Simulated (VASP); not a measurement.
# TaF (F-43m) in VASP: relaxation of cell and atoms with PBE

Aim: the relaxation of cell and atoms of TaF with PBE.

All numbers are computed with VASP 6.6.1; they aren't measurements. Logs are shortened: lines on timing, memory, paths and dates and some standing lists are left out, and cuts for length are marked.

## Step 1: The cell of the first run

Symmetry: F-43m, No. 216, cubic system. Conventional cell: a = 5.122 Å, b = 5.122 Å, c = 5.122 Å, α = 90.00°, β = 90.00°, γ = 90.00°. Within 2.9 Å of Ta (site symmetry -43m) lie 4 F at 2.22 Å. F (site symmetry -43m) has 4 Ta at 2.22 Å within 2.9 Å.

The cell was generated, and may not be a known phase.

## Step 2: Relaxation of cell and atoms, PBE

The input, INCAR:

```
PREC = Accurate
ENCUT = 600
EDIFF = 1E-7
ISMEAR = 0
SIGMA = 0.2
LREAL = False
LASPH = True
NELM = 120
ALGO = Normal
ISIF = 3
LWAVE = False
LCHARG = False
GGA = PE
IBRION = 2
NSW = 36
EDIFFG = -0.08
GGA_COMPAT = False
NELMIN = 4
```

The input, KPOINTS:

```
Automatic mesh
0
Gamma
  7 7 7
```

The input, POSCAR:

```
TaF
1.0
    0.0000000000      2.5608415000      2.5608415000
    2.5608415000      0.0000000000      2.5608415000
    2.5608415000      2.5608415000      0.0000000000
Ta F
1 1
Direct
    0.2500000000      0.2500000000      0.2500000000
    0.5000000000      0.5000000000      0.5000000000
```

Potentials or basis: VASP PAW PBE potentials, release 64 (Ta_pv, F).

Command:

```bash
cat potpaw_PBE.64/Ta_pv/POTCAR potpaw_PBE.64/F/POTCAR > POTCAR
mpirun -np 1 vasp_std > vasp.out
```

OUTCAR:

```text
PREC = Accurate
   ENCUT = 600
   EDIFF = 1E-7
   ISMEAR = 0
   LREAL = False
   LASPH = True
   NELM = 120
   ISIF = 3
   GGA = PE
   IBRION = 2
   NSW = 36
   EDIFFG = -0.08
   NELMIN = 4

 ion  position               nearest neighbor table
   1  0.250  0.250  0.250-   2 2.22   2 2.22   2 2.22   2 2.22
   2  0.500  0.500  0.500-   1 2.22   1 2.22   1 2.22   1 2.22

  LATTYP: Found a face centered cubic cell.
 ALAT       =     5.1216830000

  Lattice vectors:

 A1 = (   0.0000000000,   2.5608415000,   2.5608415000)
 A2 = (   2.5608415000,   0.0000000000,   2.5608415000)
 A3 = (   2.5608415000,   2.5608415000,   0.0000000000)

Analysis of symmetry for initial positions (statically):
=====================================================================
 Subroutine PRICEL returns:
 Original cell was already a primitive cell.

 Routine SETGRP: Setting up the symmetry group for a
 face centered cubic supercell.

 Subroutine GETGRP returns: Found 24 space group operations
 (whereof 24 operations were pure point group operations)
 out of a pool of 48 trial point group operations.

The static configuration has the point symmetry T_d .

Analysis of symmetry for dynamics (positions and initial velocities):
=====================================================================
 Subroutine PRICEL returns:
 Original cell was already a primitive cell.

 Routine SETGRP: Setting up the symmetry group for a
 face centered cubic supercell.

 Subroutine GETGRP returns: Found 24 space group operations
 (whereof 24 operations were pure point group operations)
 out of a pool of 48 trial point group operations.

The dynamic configuration has the point symmetry T_d .

 Subroutine INISYM returns: Found 24 space group operations
 (whereof 24 operations are pure point group operations),
 and found     1 'primitive' translations

----------------------------------------------------------------------------------------

                                     Primitive cell

  volume of cell :      33.5875

  direct lattice vectors                    reciprocal lattice vectors
     0.000000000  2.560841500  2.560841500    -0.195248320  0.195248320  0.195248320
     2.560841500  0.000000000  2.560841500     0.195248320 -0.195248320  0.195248320
     2.560841500  2.560841500  0.000000000     0.195248320  0.195248320 -0.195248320

  length of vectors
     3.621576780  3.621576780  3.621576780     0.338180010  0.338180010  0.338180010

  position of ions in fractional coordinates (direct lattice)
     0.250000000  0.250000000  0.250000000
     0.500000000  0.500000000  0.500000000

  ion indices of the primitive-cell ions
   primitive index   ion index
                 1           1
                 2           2

----------------------------------------------------------------------------------------

 KPOINTS: Automatic mesh

Automatic generation of k-mesh.
 Grid dimensions read from file:
 generate k-points for:    7    7    7

 Generating k-lattice:

  Cartesian coordinates                     Fractional coordinates (reciprocal lattice)
    -0.027892617  0.027892617  0.027892617     0.142857143  0.000000000  0.000000000
     0.027892617 -0.027892617  0.027892617     0.000000000  0.142857143  0.000000000
     0.027892617  0.027892617 -0.027892617     0.000000000  0.000000000  0.142857143

  Length of vectors
     0.048311430  0.048311430  0.048311430

  Shift w.r.t. Gamma in fractional coordinates (k-lattice)
     0.000000000  0.000000000  0.000000000

 Subroutine IBZKPT returns following result:
 ===========================================

 Found     20 irreducible k-points:

 Following reciprocal coordinates:
            Coordinates               Weight
  0.000000  0.000000  0.000000      1.000000
  0.142857  0.000000  0.000000      8.000000
  0.285714  0.000000  0.000000      8.000000
  0.428571  0.000000  0.000000      8.000000
  0.142857  0.142857  0.000000      6.000000
  0.285714  0.142857  0.000000     24.000000
[... 12 lines left out ...]
 -0.428571  0.428571  0.142857     24.000000
 -0.285714  0.428571  0.142857     24.000000
   k-points           NKPTS =     20   k-points in BZ     NKDIM =     20   number of bands    NBANDS=     13
   number of dos      NEDOS =    301   number of ions     NIONS =      2
   total plane-waves  NPLWV =  27000
   dimension x,y,z NGX =    30 NGY =   30 NGZ =   30
   dimension x,y,z NGXF=    60 NGYF=   60 NGZF=   60
   ions per type =               1   1
   NGX,Y,Z   is equivalent  to a cutoff of  13.77, 13.77, 13.77 a.u.
   NGXF,Y,Z  is equivalent  to a cutoff of  27.54, 27.54, 27.54 a.u.
 SYSTEM =  unknown system
   PREC   = accura    normal or accurate (medium, high low for compatibility)
   ISTART =      0    job   : 0-new  1-cont  2-samecut
   ICHARG =      2    charge: 1-file 2-atom 10-const
   ISPIN  =      1    spin polarized calculation?
   LNONCOLLINEAR =      F non collinear calculations
   LSORBIT =      F    spin-orbit coupling
   LASPH  =      T    aspherical Exc in radial PAW
   ENCUT  =  600.0 eV  44.10 Ry    6.64 a.u.   7.23  7.23  7.23*2*pi/ulx,y,z
   NELM   =    120;   NELMIN=  4; NELMDL= -5     # of ELM steps
   EDIFF  = 0.1E-06   stopping-criterion for ELM
   LREAL  =      F    real-space projection
   EDIFFG = -.8E-01   stopping-criterion for IOM
   NSW    =     36    number of steps for IOM
   IBRION =      2    ionic relax: 0-MD 1-quasi-New 2-CG
   NFREE  =      1    steps in history (QN), initial steepest desc. (CG)
   ISIF   =      3    stress and relaxation
   ISYM   =      2    0-nonsym 1-usesym 2-fastsym
   POTIM  = 0.5000    time-step for ionic-motion
   TEBEG  =    0.0;   TEEND  =   0.0 temperature during run
   PSTRESS=    0.0 pullay stress
   NELECT =      18.0000    total number of electrons
   NUPDOWN=      -1.0000    fix difference up-down
   EMIN   =  10.00;   EMAX   =-10.00  energy-range for DOS
   EFERMI =   0.00;   METHOD = LEGACY
   ISMEAR =     0;   SIGMA  =   0.20  broadening in eV -4-tet -1-fermi 0-gaus
   EFERMI_NEDOS =   21; number of points for ismear=-14 and -15
   IALGO  =     38    algorithm
   IMIX   =      4    mixing-type and parameters
     AMIX     =   0.40;   BMIX     =  1.00
     AMIX_MAG =   1.60;   BMIX_MAG =  1.00
  volume/ion in A,a.u.               =      16.79       113.33
  Fermi-wavevector in a.u.,A,eV,Ry     =   1.329759  2.512880 24.058628  1.768259
  Thomas-Fermi vector in A             =   2.458897
   LORBIT       =      0    0 simple, 1 ext, 2 COOP (PROOUT), +10 PAW based schemes
   GGA     = PE    functional components
   LHFCALC =     F    Hartree Fock is set to
   AEXX    =    0.0000 exact exchange contribution
   IVDW    =     0    specifies the selected vdW correction
   LEPSILON=     F    determine dielectric tensor
   LRPA    =     F    only Hartree local field effects (RPA)
 conjugate gradient relaxation of ions
 non-spin polarized calculation
 Gauss-broadening in eV      SIGMA  =   0.20
  energy-cutoff  :      600.00
  volume of cell :       33.59
 maximum number of plane-waves:      1139
 NGX is ok and might be reduce to    30

--------------------------------------- Ionic step        1  -------------------------------------------

 number of electron      17.9999993 magnetization

 Free energy of the ion-electron system (eV)
  ---------------------------------------------------
  ext. energy  EPLUGINS =         0.00000000
  ---------------------------------------------------
  free energy    TOTEN  =       -13.90812866 eV

  energy without entropy =      -13.87340967  energy(sigma->0) =      -13.89076917

 E-fermi :   4.6052     XC(G=0): -10.8731

 val. band max:        4.5772542300   @ k =  -0.2857   0.2857   0.0000
 cond. band min:       4.6482258656   @ k =   0.2857   0.0000   0.0000
 fundamental gap:      0.0709716356
 Fermi energy:         4.6052003196

 k-point     1 :       0.0000    0.0000    0.0000
  band No.  band energies     occupation
      1     -31.5176      2.00000
      2     -31.5176      2.00000
      3     -31.5176      2.00000
      4     -22.8640      2.00000
      5      -4.8458      2.00000
      6      -4.8458      2.00000
      7      -4.8458      2.00000
      8       0.4115      2.00000
      9       4.9256      0.02349
     10       4.9256      0.02349
     11       6.4250      0.00000
     12       6.4250      0.00000
     13       6.4250      0.00000

 k-point     2 :       0.1429    0.0000    0.0000
  band No.  band energies     occupation
      1     -31.5597      2.00000
      2     -31.5221      2.00000
      3     -31.5221      2.00000
      4     -22.8141      2.00000
      5      -4.9419      2.00000
      6      -4.7976      2.00000
      7      -4.7976      2.00000
      8       1.0591      2.00000
      9       4.7627      0.26534
     10       4.7627      0.26533
     11       6.1424      0.00000
     12       6.5924      0.00000
     13       6.5924      0.00000
[... 335 lines left out ...]
 VOLUME and BASIS-vectors are now :
 -----------------------------------------------------------------------------
  energy-cutoff  :      600.00
  volume of cell :       27.44
      direct lattice vectors                 reciprocal lattice vectors
     0.000000000  2.393822539  2.393822539    -0.208870955  0.208870955  0.208870955
     2.393822539  0.000000000  2.393822539     0.208870955 -0.208870955  0.208870955
     2.393822539  2.393822539  0.000000000     0.208870955  0.208870955 -0.208870955

 POSITION                                       TOTAL-FORCE (eV/Angst)
 -----------------------------------------------------------------------------------
      1.19691      1.19691      1.19691        -0.000000     -0.000000     -0.000000
      2.39382      2.39382      2.39382         0.000000      0.000000      0.000000
 -----------------------------------------------------------------------------------
    total drift:                               -0.000000     -0.000000     -0.000000

  FREE ENERGIE OF THE ION-ELECTRON SYSTEM (eV)
  ---------------------------------------------------
  free  energy   TOTEN  =       -13.9556042842 eV

  energy  without entropy=      -13.9313291236  energy(sigma->0) =      -13.94346670

--------------------------------------- Ionic step        3  -------------------------------------------

 number of electron      18.0000002 magnetization

 Free energy of the ion-electron system (eV)
  ---------------------------------------------------
  ext. energy  EPLUGINS =         0.00000000
  ---------------------------------------------------
  free energy    TOTEN  =       -14.07224056 eV

  energy without entropy =      -14.04381904  energy(sigma->0) =      -14.05802980

 E-fermi :   5.5985     XC(G=0): -11.4412

 val. band max:        5.5419260410   @ k =  -0.2857   0.2857   0.0000
 cond. band min:       5.6382396311   @ k =   0.2857   0.0000   0.0000
 fundamental gap:      0.0963135901
 Fermi energy:         5.5985150759

 k-point     1 :       0.0000    0.0000    0.0000
  band No.  band energies     occupation
      1     -30.4103      2.00000
      2     -30.4103      2.00000
      3     -30.4103      2.00000
      4     -22.7097      2.00000
      5      -4.7217      2.00000
      6      -4.7217      2.00000
      7      -4.7217      2.00000
      8       1.2212      2.00000
      9       5.9787      0.00718
     10       5.9787      0.00718
     11       7.8000      0.00000
     12       7.8000      0.00000
     13       7.8000      0.00000

 k-point     2 :       0.1429    0.0000    0.0000
  band No.  band energies     occupation
      1     -30.4848      2.00000
      2     -30.4175      2.00000
      3     -30.4175      2.00000
      4     -22.6280      2.00000
      5      -4.8101      2.00000
      6      -4.6594      2.00000
      7      -4.6594      2.00000
      8       1.9250      2.00000
      9       5.7749      0.21236
     10       5.7749      0.21235
     11       7.4789      0.00000
     12       8.0152      0.00000
     13       8.0152      0.00000
[... 299 lines left out ...]
 VOLUME and BASIS-vectors are now :
 -----------------------------------------------------------------------------
  energy-cutoff  :      600.00
  volume of cell :       29.99
      direct lattice vectors                 reciprocal lattice vectors
     0.000000000  2.465936531  2.465936531    -0.202762721  0.202762721  0.202762721
     2.465936531  0.000000000  2.465936531     0.202762721 -0.202762721  0.202762721
     2.465936531  2.465936531  0.000000000     0.202762721  0.202762721 -0.202762721

 POSITION                                       TOTAL-FORCE (eV/Angst)
 -----------------------------------------------------------------------------------
      1.23297      1.23297      1.23297         0.000000      0.000000      0.000000
      2.46594      2.46594      2.46594        -0.000000     -0.000000     -0.000000
 -----------------------------------------------------------------------------------
    total drift:                               -0.000000     -0.000000     -0.000000

  FREE ENERGIE OF THE ION-ELECTRON SYSTEM (eV)
  ---------------------------------------------------
  free  energy   TOTEN  =       -14.0722405579 eV

  energy  without entropy=      -14.0438190368  energy(sigma->0) =      -14.05802980

 reached required accuracy - stopping structural energy minimisation
```

Wall time 29 s (1 thread of Intel Xeon 8481C, shared host); peak memory 0.18 GiB.

What came out:

```yaml
Free_energy: -14.0722 eV
Relaxed_volume: 14.99 Å³/atom
Relaxed_cell: a = 3.487 Å, b = 3.487 Å, c = 3.487 Å, α = 60.00°, β = 60.00°, γ = 60.00°
Space_group_after_relaxing_to_0.1_Å: F-43m (No. 216)
Energy_gained_by_relaxing: 82.1 meV/atom
Ionic_steps: 3
Pressure_after_relaxing: -0.2 GPa
Band_gap_on_the_k_mesh: zero (bands 9 and 10 overlap by 0.44 eV)
```

The path:
```csv
step,energy change (eV),largest force (eV/Å),pressure (GPa),volume (Å³)
1,0.0000,0.0000,-12.90,33.59
2,-0.0475,0.0000,16.20,27.44
3,-0.1641,0.0000,-0.21,29.99
```

Final structure:
```yaml
crystal:
  lattice:
    - [0.00000, 2.46594, 2.46594]
    - [2.46594, 0.00000, 2.46594]
    - [2.46594, 2.46594, 0.00000]
  atoms:
    - { symbol: Ta, position: [0.25000, 0.25000, 0.25000] }
    - { symbol: F, position: [0.50000, 0.50000, 0.50000] }
```

Caveat: spin-orbit coupling is left out, which moves the levels of the heavy elements.

The gap in the log of VASP goes by the Fermi energy; the results here count the filled bands.